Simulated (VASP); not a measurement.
# CdC2 (I4/mmm) in VASP: a series of runs

Runs on CdC2. Level: PBEsol. Tasks: vibrations by perturbation theory.

Program: VASP 6.6.1. These are calculated values, not measurements. Logs are shortened: lines on timing, memory, paths and dates and some standing lists are left out, and cuts for length are marked.

## (1) The cell of the first run

The structure is tetragonal, space group I4/mmm (No. 139). The conventional cell has a = 3.359 Å, b = 3.359 Å, c = 5.547 Å, α = 90.00°, β = 90.00°, γ = 90.00°. Cd (site symmetry 4/mmm) has 10 C at 2.15 to 2.46 Å within 2.8 Å. C (site symmetry 4mm) has 1 C at 1.25 Å within 1.7 Å.

## (2) Vibrations by perturbation theory, PBEsol

INCAR

```
SYSTEM = CdC2
ALGO = Normal ; EDIFF = 1E-8
ENCUT = 520 ; GGA = PS
IBRION = 8 ; ISIF = 2
ISMEAR = 0 ; LASPH = .True.
LCHARG = .True. ; LEPSILON = .True.
LREAL = .False. ; LWAVE = .False.
NBANDS = 17 ; NELM = 60
NSW = 1 ; PREC = Accurate
SIGMA = 0.01
```

KPOINTS

```
k-points
0
Gamma
  8 8 8
  0 0 0
```

POSCAR

```
CdC2
1.0
   -1.6794788353      1.6794788353      2.7734110810
    1.6794788353     -1.6794788353      2.7734110810
    1.6794788353      1.6794788353     -2.7734110810
Cd C
1 2
Direct
    0.0000000000      0.0000000000      0.0000000000
    0.6123867848      0.6123867848      0.0000000000
    0.3876132152      0.3876132152      0.0000000000
```

Potentials or basis: VASP PAW PBE potentials, release 64 (Cd, C).

On the command line:

```sh
$ cat potpaw_PBE.64/Cd/POTCAR potpaw_PBE.64/C/POTCAR > POTCAR
$ mpirun -np 1 vasp_std > vasp.out
```

OUTCAR:

```text
SYSTEM = CdC2
   EDIFF = 1E-8
   ENCUT = 520
   GGA = PS
   IBRION = 8
   ISIF = 2
   ISMEAR = 0
   LASPH = .True.
   LEPSILON = .True.
   LREAL = .False.
   NELM = 60
   NSW = 1
   PREC = Accurate

 ion  position               nearest neighbor table
   1  0.000  0.000  0.000-   2 2.15   3 2.15   2 2.46   3 2.46   2 2.46   2 2.46   2 2.46   3 2.46
                             3 2.46   3 2.46
   2  0.612  0.612  0.000-   3 1.25   1 2.15   1 2.46   1 2.46   1 2.46   1 2.46
   3  0.388  0.388  0.000-   2 1.25   1 2.15   1 2.46   1 2.46   1 2.46   1 2.46

  LATTYP: Found a body centered tetragonal cell.
 ALAT       =     3.3589576706
 C/A-ratio  =     1.6513522068

  Lattice vectors:

 A1 = (  -1.6794788353,   1.6794788353,   2.7734110810)
 A2 = (   1.6794788353,  -1.6794788353,   2.7734110810)
 A3 = (   1.6794788353,   1.6794788353,  -2.7734110810)

Analysis of symmetry for initial positions (statically):
=====================================================================
 Subroutine PRICEL returns:
 Original cell was already a primitive cell.

 Routine SETGRP: Setting up the symmetry group for a
 body centered tetragonal supercell.

 Subroutine GETGRP returns: Found 16 space group operations
 (whereof 16 operations were pure point group operations)
 out of a pool of 16 trial point group operations.

The static configuration has the point symmetry D_4h.

Analysis of symmetry for dynamics (positions and initial velocities):
=====================================================================
 Subroutine PRICEL returns:
 Original cell was already a primitive cell.

 Routine SETGRP: Setting up the symmetry group for a
 body centered tetragonal supercell.

 Subroutine GETGRP returns: Found 16 space group operations
 (whereof 16 operations were pure point group operations)
 out of a pool of 16 trial point group operations.

The dynamic configuration has the point symmetry D_4h.

 Subroutine INISYM returns: Found 16 space group operations
 (whereof 16 operations are pure point group operations),
 and found     1 'primitive' translations

----------------------------------------------------------------------------------------

                                     Primitive cell

  volume of cell :      31.2913

  direct lattice vectors                    reciprocal lattice vectors
    -1.679478835  1.679478835  2.773411081     0.000000000  0.297711403  0.180283407
     1.679478835 -1.679478835  2.773411081     0.297711403  0.000000000  0.180283407
     1.679478835  1.679478835 -2.773411081     0.297711403  0.297711403  0.000000000

  length of vectors
     3.651452771  3.651452771  3.651452771     0.348043368  0.348043368  0.421027503

  position of ions in fractional coordinates (direct lattice)
     0.000000000  0.000000000  0.000000000
     0.612386785  0.612386785  0.000000000
     0.387613215  0.387613215  0.000000000

  ion indices of the primitive-cell ions
   primitive index   ion index
                 1           1
                 2           2
                 3           3

----------------------------------------------------------------------------------------

[... 660 lines left out ...]

 PIEZOELECTRIC TENSOR FIELD DIRECTION 3  (C/m^2)
 -----------------------------------------------------------------------------
    -0.00253  0.00000  0.00000
     0.00000 -0.00253  0.00000
     0.00000 -0.00000  0.00447

--------------------------------------- Ionic step        4  -------------------------------------------

------------------------ aborting loop because EDIFF is reached ----------------------------------------

[... ionic steps 5 to 5 ...]

--------------------------------------- Ionic step        6  -------------------------------------------

------------------------ aborting loop because EDIFF is reached ----------------------------------------

--------------------------------------- Ionic step        7  -------------------------------------------

------------------------ aborting loop because EDIFF is reached ----------------------------------------

[... ionic steps 8 to 8 ...]

--------------------------------------- Ionic step        9  -------------------------------------------

 Free energy of the ion-electron system (eV)
  ---------------------------------------------------
  ---------------------------------------------------
  free energy    TOTEN  =        -0.13816946 eV

  energy without entropy =       -0.13816946

------------------------ aborting loop because EDIFF is reached ----------------------------------------

 INTERNAL STRAIN TENSOR  FOR ION    2  DIRECTION 3   (eV/Angst):
 -----------------------------------------------------------------------------
     1.39016  0.00000  0.00000
     0.00000  1.39016  0.00000
     0.00000 -0.00000-76.10219

 MACROSCOPIC STATIC DIELECTRIC TENSOR (including local field effects in DFT)
 ------------------------------------------------------
           6.357268     0.000000     0.000000
           0.000000     6.357268    -0.000000
           0.000000    -0.000000     7.880715
 ------------------------------------------------------

 PIEZOELECTRIC TENSOR (including local field effects)  for field in x, y, z        (e  Angst)
          XX          YY          ZZ          XY          YZ          ZX
  --------------------------------------------------------------------------------
  x     0.00000     0.00000     0.00000     0.00000     0.00000     0.00000
  y     0.00000     0.00000     0.00000     0.00000     0.00000     0.00000
  z     0.00000     0.00000     0.00000     0.00000     0.00000     0.00000

 PIEZOELECTRIC TENSOR (including local field effects)  for field in x, y, z        (C/m^2)
          XX          YY          ZZ          XY          YZ          ZX
  --------------------------------------------------------------------------------
  x     0.00000     0.00000     0.00000     0.00000     0.00000     0.00000
  y     0.00000     0.00000     0.00000     0.00000     0.00000     0.00000
  z     0.00000     0.00000     0.00000     0.00000     0.00000     0.00000

 BORN EFFECTIVE CHARGES (including local field effects) (in |e|, cummulative output)
 ---------------------------------------------------------------------------------
 ion    1
    1     2.54299    -0.00000     0.00000
    2     0.00000     2.54299     0.00000
    3     0.00000     0.00000     2.16476
 ion    2
    1    -1.27150     0.00000     0.00000
    2     0.00000    -1.27150     0.00000
    3     0.00000     0.00000    -1.08238
 ion    3
    1    -1.27150    -0.00000     0.00000
    2     0.00000    -1.27150     0.00000
    3     0.00000     0.00000    -1.08238

 INTERNAL STRAIN TENSOR FOR ION    3 for displacements in x,y,z  (eV/Angst):
          X           Y           Z          XY          YZ          ZX
  --------------------------------------------------------------------------------
  x     0.00000     0.00000     0.00000     0.00000     0.00000    -1.27876
  y     0.00000     0.00000     0.00000     0.00000    -2.15231     0.00000
  z    -1.39016    -1.39016    76.10219     0.00000     0.00000     0.00000

 SECOND DERIVATIVES (NOT SYMMETRIZED)
 ------------------------------------
               1X          1Y          1Z          2X          2Y          2Z          3X          3Y          3Z
  1X    -2.967363    0.000000    0.000000    1.483681    0.000000    0.000000    1.483681    0.000000    0.000000
  1Y     0.000000   -2.967363   -0.000000    0.000000    1.483681    0.000000    0.000000    1.483681    0.000000
  1Z     0.000000    0.000000  -14.021263    0.000000    0.000000    7.010631    0.000000    0.000000    7.010631
  2X     1.483801    0.000000    0.000000   -3.765084    0.000000    0.000000    2.281283    0.000000    0.000000
  2Y     0.000000    1.483801   -0.000000    0.000000   -3.765084    0.000000    0.000000    2.281283   -0.000000
  2Z     0.000000   -0.000000    7.014624    0.000000    0.000000  -89.508250    0.000000    0.000000   82.493626
  3X     1.483801    0.000000    0.000000    2.281283    0.000000    0.000000   -3.765084    0.000000    0.000000
  3Y     0.000000    1.483801   -0.000000    0.000000    2.281283   -0.000000    0.000000   -3.765084    0.000000
  3Z     0.000000   -0.000000    7.014624    0.000000    0.000000   82.493626    0.000000    0.000000  -89.508250

 Eigenvectors and eigenvalues of the dynamical matrix
 ----------------------------------------------------

   1 f  =   59.159941 THz   371.712873 2PiTHz 1973.363226 cm-1   244.665747 meV
             X         Y         Z           dx          dy          dz
      0.000000  0.000000  0.000000     0.000000    0.000000    0.000000
      0.000000  0.000000  3.396801     0.000000    0.000000   -0.707107
      0.000000  0.000000  2.150022    -0.000000   -0.000000    0.707107
[... 43 lines left out ...]
   9 f/i=    0.001427 THz     0.008964 2PiTHz    0.047590 cm-1     0.005900 meV
             X         Y         Z           dx          dy          dz
      0.000000  0.000000  0.000000    -0.000000    0.000000   -0.907750
      0.000000  0.000000  3.396801    -0.000000    0.000000   -0.296639
      0.000000  0.000000  2.150022    -0.000000    0.000000   -0.296639

--------------------------------------------------------------------------------------------------------

 MACROSCOPIC STATIC DIELECTRIC TENSOR IONIC CONTRIBUTION
 ------------------------------------------------------
          12.602324    -0.000000     0.000000
          -0.000000    12.602324     0.000000
           0.000000     0.000000     1.932380
 ------------------------------------------------------

 ELASTIC MODULI CONTR FROM IONIC RELAXATION (kBar)
 Direction    XX          YY          ZZ          XY          YZ          ZX
 --------------------------------------------------------------------------------
 XX          -1.1506     -1.1506     62.9863      0.0000     -0.0000      0.0000
 YY          -1.1506     -1.1506     62.9863      0.0000     -0.0000      0.0000
 ZZ          62.9863     62.9863  -3448.0888      0.0000      0.0000     -0.0000
 XY           0.0000      0.0000      0.0000      0.0000      0.0000      0.0000
 YZ          -0.0000     -0.0000      0.0000      0.0000    -78.4572      0.0000
 ZX           0.0000      0.0000     -0.0000      0.0000      0.0000    -27.6948
 --------------------------------------------------------------------------------

 PIEZOELECTRIC TENSOR IONIC CONTR  for field in x, y, z        (C/m^2)
          XX          YY          ZZ          XY          YZ          ZX
  --------------------------------------------------------------------------------
  x    -0.00000    -0.00000     0.00000     0.00000     0.00000    -0.00000
  y     0.00000     0.00000    -0.00000     0.00000     0.00000     0.00000
  z    -0.00000    -0.00000     0.00000     0.00000     0.00000     0.00000
```

It took 19 min on 1 thread of Oxide Virtual Turin-like, shared host; peak memory 0.29 GiB.

Results:

```
Electronic dielectric tensor (diagonal)                 : 6.36, 6.36, 7.88
Born charges (mean of the diagonal)                     : Cd +2.42; C -1.21 e
Highest phonon frequency at Γ, LO-TO splitting left out : 1973 cm⁻¹
```

Phonon frequencies in cm⁻¹ (negative: imaginary):
| q point | frequencies |
| --- | --- |
| (0.000, 0.000, 0.000) | 0 0 0 202 202 370 370 439 1973 |

Electronic dielectric tensor:
```
6.36 0.00 0.00
0.00 6.36 0.00
0.00 0.00 7.88
```

Born effective charge tensors (e):
atom 1, Cd
```
2.54 0.00 0.00
0.00 2.54 0.00
0.00 0.00 2.16
```
atom 2, C
```
-1.27  0.00  0.00
 0.00 -1.27  0.00
 0.00  0.00 -1.08
```
atom 3, C
```
-1.27  0.00  0.00
 0.00 -1.27  0.00
 0.00  0.00 -1.08
```

Caveat: the cell wasn't relaxed at this level first, which shifts response properties.

(Part 1 of 2 ends here.)
